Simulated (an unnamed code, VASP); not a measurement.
**Zn12C: VASP beside the unnamed code**

```
CELL_PARAMETERS angstrom
5.32000 0.00000 0.00000
-3.99000 6.91088 0.00000
0.00000 0.00000 4.93696
ATOMIC_POSITIONS crystal
Zn 0.02904 0.02024 0.98545
Zn 0.15396 0.22025 0.52262
Zn 0.02192 0.33689 0.05575
Zn 0.13032 0.52941 0.55992
Zn 0.01419 0.65737 0.01144
Zn 0.17181 0.89641 0.53048
Zn 0.53520 0.02700 0.94092
Zn 0.64390 0.21950 0.44335
Zn 0.51219 0.33651 0.97568
Zn 0.63770 0.53641 0.51275
Zn 0.49389 0.65950 0.96908
Zn 0.65142 0.89863 0.49269
C 0.83238 0.77932 0.24960
```

Alike in both runs: functional PBE; k mesh 2 × 2 × 2; occupations fermi-dirac, width 0.1 eV; no spin polarisation.

The unnamed code relaxed the structure, and its values are those at the end. VASP's run is a single point on that final structure, the one shown.

|  | VASP | unnamed code |
| --- | --- | --- |
| version | VASP 6.6.1 | unnamed code |
| potentials or method | VASP PAW PBE potentials, release 64 (Zn, C) | scalar-relativistic, plane waves, PAW |
| plane-wave cutoff (eV) | 520 | 420 |
| valence electrons in the cell | 148 | 148 |

VASP gave:

* rms of the force components (eV/Å): 0.022

**Question.** What did the unnamed code give for the same quantities?

**Answer.** rms of the force components (eV/Å): 0.023.

The k mesh is coarse, so the values compare programs but aren't converged.

Cost of the runs:

- unnamed code: 39 s of wall time on 1 thread of an Intel Xeon Platinum 8488C (Sapphire Rapids), started by `dft run input.yaml --threads 1 --pin off --max-ram 3072MiB --backend cpu --events-out ev --progress --plain --runs-dir out`.

Each run was timed once on a shared host, so it is rough. The unnamed code's time covers its whole relaxation, of 5 steps. The unnamed code was a development build.
